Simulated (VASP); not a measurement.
# CsPbCl3 (Pm-3m) in VASP: settings compared

CsPbCl3 is run at these levels: PBE, PBEsol; tasks: dielectric tensor, vibrations by perturbation theory.

Everything below comes from runs of VASP 6.6.1. Logs are shortened: lines on timing, memory, paths and dates and some standing lists are left out, and cuts for length are marked.

## (1) The cell of the first run

It takes space group Pm-3m (No. 221, cubic). Conventional cell: a = 5.677 Å, b = 5.677 Å, c = 5.677 Å, α = 90.00°, β = 90.00°, γ = 90.00°. Cs (site symmetry m-3m) has 12 Cl at 4.01 Å and 8 Pb at 4.92 Å within 5.3 Å. Within 3.7 Å of Pb (site symmetry m-3m) lie 6 Cl at 2.84 Å. Within 3.7 Å of Cl (site symmetry 4/mmm) lie 2 Pb at 2.84 Å.

## (2) Dielectric tensor, PBE

Contents of INCAR:

```
SYSTEM = CsPbCl3
PREC = Accurate
ENCUT = 520
EDIFF = 1E-8
ISMEAR = 0
SIGMA = 0.01
LREAL = .FALSE.
LASPH = .TRUE.
NELM = 60
ALGO = Normal
ISIF = 2
LWAVE = .FALSE.
LCHARG = .FALSE.
GGA = PE
LEPSILON = .TRUE.
```

Contents of KPOINTS:

```
regular mesh
0
G
  4 4 4
  0 0 0
```

Contents of POSCAR:

```
CsPbCl3
1.0
    5.6770717179      0.0000000000      0.0000000000
    0.0000000000      5.6770717179      0.0000000000
    0.0000000000      0.0000000000      5.6770717179
Cs Pb Cl
1 1 3
Direct
    0.0000000000      0.0000000000      0.0000000000
    0.5000000000      0.5000000000      0.5000000000
    0.5000000000      0.5000000000      0.0000000000
    0.5000000000      0.0000000000      0.5000000000
    0.0000000000      0.5000000000      0.5000000000
```

Potentials or basis: VASP PAW PBE potentials, release 64 (Cs_sv, Pb_d, Cl).

The run is started by

```console
$ cat potpaw_PBE.64/Cs_sv/POTCAR potpaw_PBE.64/Pb_d/POTCAR potpaw_PBE.64/Cl/POTCAR > POTCAR
$ mpirun -np 1 vasp_std > vasp.out
```

OUTCAR:

```text
SYSTEM = CsPbCl3
   PREC = Accurate
   ENCUT = 520
   EDIFF = 1E-8
   ISMEAR = 0
   LREAL = .FALSE.
   LASPH = .TRUE.
   NELM = 60
   ISIF = 2
   GGA = PE
   LEPSILON = .TRUE.

 ion  position               nearest neighbor table
   1  0.000  0.000  0.000-
   2  0.500  0.500  0.500-   3 2.84   4 2.84   5 2.84   3 2.84   4 2.84   5 2.84
   3  0.500  0.500  0.000-   2 2.84   2 2.84
   4  0.500  0.000  0.500-   2 2.84   2 2.84
   5  0.000  0.500  0.500-   2 2.84   2 2.84

  LATTYP: Found a simple cubic cell.
 ALAT       =     5.6770717179

  Lattice vectors:

 A1 = (   5.6770717179,   0.0000000000,   0.0000000000)
 A2 = (   0.0000000000,   5.6770717179,   0.0000000000)
 A3 = (   0.0000000000,   0.0000000000,   5.6770717179)

Analysis of symmetry for initial positions (statically):
=====================================================================
 Subroutine PRICEL returns:
 Original cell was already a primitive cell.

 Routine SETGRP: Setting up the symmetry group for a
 simple cubic supercell.

 Subroutine GETGRP returns: Found 48 space group operations
 (whereof 48 operations were pure point group operations)
 out of a pool of 48 trial point group operations.

The static configuration has the point symmetry O_h .

Analysis of symmetry for dynamics (positions and initial velocities):
=====================================================================
 Subroutine PRICEL returns:
 Original cell was already a primitive cell.

 Routine SETGRP: Setting up the symmetry group for a
 simple cubic supercell.

 Subroutine GETGRP returns: Found 48 space group operations
 (whereof 48 operations were pure point group operations)
 out of a pool of 48 trial point group operations.

The dynamic configuration has the point symmetry O_h .

 Subroutine INISYM returns: Found 48 space group operations
 (whereof 48 operations are pure point group operations),
 and found     1 'primitive' translations

----------------------------------------------------------------------------------------

                                     Primitive cell

  volume of cell :     182.9672

  direct lattice vectors                    reciprocal lattice vectors
     5.677071718  0.000000000  0.000000000     0.176147149  0.000000000  0.000000000
     0.000000000  5.677071718  0.000000000     0.000000000  0.176147149  0.000000000
     0.000000000  0.000000000  5.677071718     0.000000000  0.000000000  0.176147149

  length of vectors
     5.677071718  5.677071718  5.677071718     0.176147149  0.176147149  0.176147149

  position of ions in fractional coordinates (direct lattice)
     0.000000000  0.000000000  0.000000000
     0.500000000  0.500000000  0.500000000
     0.500000000  0.500000000  0.000000000
     0.500000000  0.000000000  0.500000000
     0.000000000  0.500000000  0.500000000

  ion indices of the primitive-cell ions
   primitive index   ion index
                 1           1
                 2           2
                 3           3
                 4           4
                 5           5

----------------------------------------------------------------------------------------

 KPOINTS: regular mesh

Automatic generation of k-mesh.
 Grid dimensions read from file:
 generate k-points for:    4    4    4

 Generating k-lattice:

  Cartesian coordinates                     Fractional coordinates (reciprocal lattice)
     0.044036787  0.000000000  0.000000000     0.250000000  0.000000000  0.000000000
     0.000000000  0.044036787  0.000000000     0.000000000  0.250000000  0.000000000
     0.000000000  0.000000000  0.044036787     0.000000000  0.000000000  0.250000000

  Length of vectors
     0.044036787  0.044036787  0.044036787
[... 69 lines left out ...]
   LRPA    =     F    only Hartree local field effects (RPA)
 non-spin polarized calculation
 Gauss-broadening in eV      SIGMA  =   0.01
  energy-cutoff  :      520.00
  volume of cell :      182.97
 maximum number of plane-waves:      4956
   NGX = 21   NGY = 21   NGZ = 21

--------------------------------------- Ionic step        1  -------------------------------------------

 number of electron      44.0000021 magnetization

 E-fermi :   1.4328     XC(G=0):  -7.6569

 val. band max:        1.3248772426   @ k =   0.5000   0.5000   0.5000
 cond. band min:       3.4223671408   @ k =   0.5000   0.5000   0.5000
 fundamental gap:      2.0974898983
 Fermi energy:         1.4328495530

 k-point     1 :       0.0000    0.0000    0.0000
  band No.  band energies     occupation
      1     -19.8511      2.00000
      2     -15.3162      2.00000
      3     -15.3162      2.00000
      4     -15.1239      2.00000
      5     -15.1239      2.00000
      6     -15.1239      2.00000
[... 279 lines left out ...]
     25       3.4224      0.00000
     26       6.6227      0.00000

  FORCE on cell =-STRESS in cart. coord.  units (eV):
  Direction    XX          YY          ZZ          XY          YZ          ZX
  --------------------------------------------------------------------------------------
  -------------------------------------------------------------------------------------
  Total        0.8497925      0.8497925      0.8497925      0.0000000     -0.0000000      0.0000000
  in kB        7.4413259      7.4413259      7.4413259      0.0000000     -0.0000000      0.0000000
  external PRESSURE =       7.4413259 kB  Pullay stress =       0.0000000 kB

 VOLUME and BASIS-vectors are now :
 -----------------------------------------------------------------------------
  energy-cutoff  :      520.00
  volume of cell :      182.97
      direct lattice vectors                 reciprocal lattice vectors
     5.677071718  0.000000000  0.000000000     0.176147149  0.000000000  0.000000000
     0.000000000  5.677071718  0.000000000     0.000000000  0.176147149  0.000000000
     0.000000000  0.000000000  5.677071718     0.000000000  0.000000000  0.176147149

 POSITION                                       TOTAL-FORCE (eV/Angst)
 -----------------------------------------------------------------------------------
      0.00000      0.00000      0.00000         0.000000      0.000000      0.000000
      2.83854      2.83854      2.83854         0.000000      0.000000      0.000000
      2.83854      2.83854      0.00000         0.000000      0.000000      0.000000
      2.83854      0.00000      2.83854         0.000000      0.000000      0.000000
      0.00000      2.83854      2.83854         0.000000      0.000000      0.000000
 -----------------------------------------------------------------------------------
    total drift:                                0.000000     -0.000000     -0.000000

  FREE ENERGIE OF THE ION-ELECTRON SYSTEM (eV)
  ---------------------------------------------------
  free  energy   TOTEN  =       -17.5346890610 eV

  energy  without entropy=      -17.5346890610  energy(sigma->0) =      -17.53468906

 HEAD OF MICROSCOPIC STATIC DIELECTRIC TENSOR (INDEPENDENT PARTICLE, excluding Hartree and local field effects)
 ------------------------------------------------------
           4.644425     0.000000     0.000000
          -0.000000     4.644425     0.000000
          -0.000000     0.000000     4.644425
 ------------------------------------------------------

 Free energy of the ion-electron system (eV)
  ---------------------------------------------------
  ---------------------------------------------------
  free energy    TOTEN  =        -1.81954429 eV

  energy without entropy =       -1.81954429

------------------------ aborting loop because EDIFF is reached ----------------------------------------

--------------------------------------- Ionic step        2  -------------------------------------------

------------------------ aborting loop because EDIFF is reached ----------------------------------------

--------------------------------------- Ionic step        3  -------------------------------------------

 Free energy of the ion-electron system (eV)
  ---------------------------------------------------
  ---------------------------------------------------
  free energy    TOTEN  =        -1.81954688 eV

  energy without entropy =       -1.81954688

------------------------ aborting loop because EDIFF is reached ----------------------------------------

 PIEZOELECTRIC TENSOR FIELD DIRECTION 3  (e Angst)
 -----------------------------------------------------------------------------
    -0.00063  0.00000  0.00000           (  0.00001  0.00000  0.00000)
     0.00000 -0.00063  0.00000           (  0.00000  0.00001  0.00000)
     0.00000  0.00000  0.00342           (  0.00000  0.00000  0.00004)

 PIEZOELECTRIC TENSOR FIELD DIRECTION 3  (C/m^2)
 -----------------------------------------------------------------------------
    -0.00006  0.00000  0.00000
     0.00000 -0.00006  0.00000
     0.00000  0.00000  0.00030

 MACROSCOPIC STATIC DIELECTRIC TENSOR (including local field effects in DFT)
 ------------------------------------------------------
           4.313568     0.000000    -0.000000
           0.000000     4.313568    -0.000000
           0.000000     0.000000     4.313568
 ------------------------------------------------------

 PIEZOELECTRIC TENSOR (including local field effects)  for field in x, y, z        (e  Angst)
          XX          YY          ZZ          XY          YZ          ZX
  --------------------------------------------------------------------------------
  x     0.00000     0.00000     0.00000     0.00000     0.00000     0.00000
  y     0.00000     0.00000     0.00000     0.00000     0.00000     0.00000
  z     0.00000     0.00000     0.00000     0.00000     0.00000     0.00000

 PIEZOELECTRIC TENSOR (including local field effects)  for field in x, y, z        (C/m^2)
          XX          YY          ZZ          XY          YZ          ZX
  --------------------------------------------------------------------------------
  x     0.00000     0.00000     0.00000     0.00000     0.00000     0.00000
  y     0.00000     0.00000     0.00000     0.00000     0.00000     0.00000
  z     0.00000     0.00000     0.00000     0.00000     0.00000     0.00000

 BORN EFFECTIVE CHARGES (including local field effects) (in |e|, cummulative output)
 ---------------------------------------------------------------------------------
 ion    1
    1     1.40659     0.00000     0.00000
    2    -0.00000     1.40659     0.00000
    3     0.00000     0.00000     1.40659
 ion    2
    1     3.95662     0.00000     0.00000
    2     0.00000     3.95662     0.00000
    3     0.00000    -0.00000     3.95662
 ion    3
    1    -0.56629     0.00000     0.00000
    2     0.00000    -0.56629     0.00000
    3     0.00000     0.00000    -4.23064
 ion    4
    1    -0.56629     0.00000    -0.00000
    2     0.00000    -4.23064     0.00000
    3    -0.00000    -0.00000    -0.56629
 ion    5
    1    -4.23064     0.00000     0.00000
    2     0.00000    -0.56629     0.00000
    3    -0.00000    -0.00000    -0.56629
```

Run time: 17 min. Hardware: 1 thread of Intel Xeon Platinum 8488C (Sapphire Rapids), shared host; peak memory 0.47 GiB.

What came out:

```
Band gap on the k mesh                  : 2.10 eV
Electronic dielectric tensor (diagonal) : 4.31
Born charges (mean of the diagonal)     : Cs +1.41; Pb +3.96; Cl -1.79 e
```

Levels at points of the mesh, in eV from the valence-band top:
```csv
k point,band 19,band 20,band 21,band 22,band 23,band 24,band 25,band 26
"(0.00, 0.00, 0.00)",-2.34,-2.25,-2.25,-2.25,3.53,4.55,4.55,5.45
"(0.50, 0.00, 0.00)",-2.44,-2.35,-2.35,-1.55,3.10,4.86,5.38,5.39
"(0.50, 0.50, 0.00)",-2.52,-2.50,-1.96,-0.75,2.64,2.64,5.00,5.57
"(0.50, 0.50, 0.50)",-1.95,-1.95,-1.95,0.00,2.10,2.10,2.10,5.30
```

Electronic dielectric tensor:
```
4.31 0.00 0.00
0.00 4.31 0.00
0.00 0.00 4.31
```

Born effective charge tensors (e):
atom 1, Cs
```
1.41 0.00 0.00
0.00 1.41 0.00
0.00 0.00 1.41
```
atom 2, Pb
```
3.96 0.00 0.00
0.00 3.96 0.00
0.00 0.00 3.96
```
atom 3, Cl
```
-0.57  0.00  0.00
 0.00 -0.57  0.00
 0.00  0.00 -4.23
```
atom 4, Cl
```
-0.57  0.00  0.00
 0.00 -4.23  0.00
 0.00  0.00 -0.57
```
atom 5, Cl
```
-4.23  0.00  0.00
 0.00 -0.57  0.00
 0.00  0.00 -0.57
```

Caveat: spin-orbit coupling is left out, which moves the levels of the heavy elements.

## (3) Vibrations by perturbation theory, PBEsol

This run uses another cell than the first one, of 35.61 Å³/atom.

Contents of INCAR:

```
SYSTEM = CsPbCl3
PREC = Accurate ; ENCUT = 520
EDIFF = 1E-8 ; ISMEAR = 0
SIGMA = 0.01 ; LREAL = .False.
LASPH = .True. ; NELM = 100
ALGO = Normal ; ISIF = 2
LWAVE = .False. ; LCHARG = .True.
GGA = PS ; IBRION = 8
NSW = 1 ; LEPSILON = .True.
```

Contents of KPOINTS:

```
Automatic mesh
0
Gamma
  4 4 4
  0 0 0
```

Changes to POSCAR since step 2:

```diff
@@ -2,5 +2,5 @@
 1.0
-    5.6770717179      0.0000000000      0.0000000000
-    0.0000000000      5.6770717179      0.0000000000
-    0.0000000000      0.0000000000      5.6770717179
+    5.6255225390      0.0000000000      0.0000000000
+    0.0000000000      5.6255225390      0.0000000000
+    0.0000000000      0.0000000000      5.6255225390
 Cs Pb Cl
```

Potentials or basis: VASP PAW PBE potentials, release 64 (Cs_sv, Pb_d, Cl).

The run is started by

```console
$ cat potpaw_PBE.64/Cs_sv/POTCAR potpaw_PBE.64/Pb_d/POTCAR potpaw_PBE.64/Cl/POTCAR > POTCAR
$ mpirun -np 1 vasp_std > vasp.out
```

OUTCAR:

```text
SYSTEM = CsPbCl3
   PREC = Accurate
   ENCUT = 520
   EDIFF = 1E-8
   ISMEAR = 0
   LREAL = .False.
   LASPH = .True.
   NELM = 100
   ISIF = 2
   GGA = PS
   IBRION = 8
   NSW = 1
   LEPSILON = .True.

 ion  position               nearest neighbor table
   1  0.000  0.000  0.000-
   2  0.500  0.500  0.500-   3 2.81   4 2.81   5 2.81   3 2.81   4 2.81   5 2.81
   3  0.500  0.500  0.000-   2 2.81   2 2.81
[... 750 lines left out ...]
      0.000000  0.000000  0.000000    -0.689979    0.031768    0.028135
      2.812761  2.812761  2.812761     0.178502   -0.008218   -0.007279
      2.812761  2.812761  0.000000     0.491443   -0.022627   -0.002959
      2.812761  0.000000  2.812761     0.491443   -0.003341   -0.020039
      0.000000  2.812761  2.812761     0.072564   -0.022627   -0.020039

--------------------------------------------------------------------------------------------------------

 MACROSCOPIC STATIC DIELECTRIC TENSOR IONIC CONTRIBUTION
 ------------------------------------------------------
          11.080493    -0.000000    -0.000000
          -0.000000    11.080493    -0.000000
          -0.000000    -0.000000    11.080493
 ------------------------------------------------------

 ELASTIC MODULI CONTR FROM IONIC RELAXATION (kBar)
 Direction    XX          YY          ZZ          XY          YZ          ZX
 --------------------------------------------------------------------------------
 XX           0.0000      0.0000      0.0000      0.0000      0.0000      0.0000
 YY           0.0000      0.0000      0.0000      0.0000      0.0000      0.0000
 ZZ           0.0000      0.0000      0.0000      0.0000      0.0000      0.0000
 XY           0.0000      0.0000      0.0000      0.0000      0.0000      0.0000
 YZ           0.0000      0.0000      0.0000      0.0000      0.0000      0.0000
 ZX           0.0000      0.0000      0.0000      0.0000      0.0000      0.0000
 --------------------------------------------------------------------------------

 PIEZOELECTRIC TENSOR IONIC CONTR  for field in x, y, z        (C/m^2)
          XX          YY          ZZ          XY          YZ          ZX
  --------------------------------------------------------------------------------
  x     0.00000     0.00000     0.00000     0.00000     0.00000     0.00000
  y     0.00000     0.00000     0.00000     0.00000     0.00000     0.00000
  z     0.00000     0.00000     0.00000     0.00000     0.00000     0.00000
```

stdout:

```text
POSCAR found type information on POSCAR CsPbCl
 POSCAR found :  3 types and       5 ions
 scaLAPACK will be used
 -----------------------------------------------------------------------------
|                                                                             |
|                                                                             |
[... 47 lines left out ...]
 first order change of Fermi-energy  -0.12383E-03
 force on displaced ion       3 direction 1 :  -0.023   0.000   0.000
 Born effective charge ion    3 direction 1 :  -0.619   0.000   0.000
 Linear response progress:
 first order change of Fermi-energy  -0.96661E-04
 force on displaced ion       3 direction 3 :   0.000   0.000  -1.909
 Born effective charge ion    3 direction 3 :   0.000   0.000  -4.594
 Born effective charges drift removed
 Linear response finished
```

Run time: 12 min. Hardware: 1 thread of Intel Xeon 6975P-C (Granite Rapids), shared host; peak memory 0.63 GiB.

Results:

- Electronic dielectric tensor (diagonal): 4.76
- Born charges (mean of the diagonal): Cs +1.44; Pb +4.02; Cl -1.82 e
- Highest phonon frequency at Γ, LO-TO splitting left out: 129 cm⁻¹
- Most unstable mode: 25i cm⁻¹

Phonon frequencies in cm⁻¹ (negative: imaginary):
```csv
q point,frequencies
"(0.000, 0.000, 0.000)",-25 -25 -25 -11 -11 -11 1 1 1 46 46 46 129 129 129
```

Electronic dielectric tensor:
```
4.76 0.00 0.00
0.00 4.76 0.00
0.00 0.00 4.76
```

Born effective charge tensors (e):
atom 1, Cs
```
1.44 0.00 0.00
0.00 1.44 0.00
0.00 0.00 1.44
```
atom 2, Pb
```
4.02 0.00 0.00
0.00 4.02 0.00
0.00 0.00 4.02
```
atom 3, Cl
```
-0.49  0.00  0.00
 0.00 -0.49  0.00
 0.00  0.00 -4.47
```
atom 4, Cl
```
-0.49  0.00  0.00
 0.00 -4.47  0.00
 0.00  0.00 -0.49
```
atom 5, Cl
```
-4.47  0.00  0.00
 0.00 -0.49  0.00
 0.00  0.00 -0.49
```

Caveat: some modes are imaginary; the PAW data sets were made with another functional, which shifts forces and pressure a little; spin-orbit coupling is left out, which moves the levels of the heavy elements.
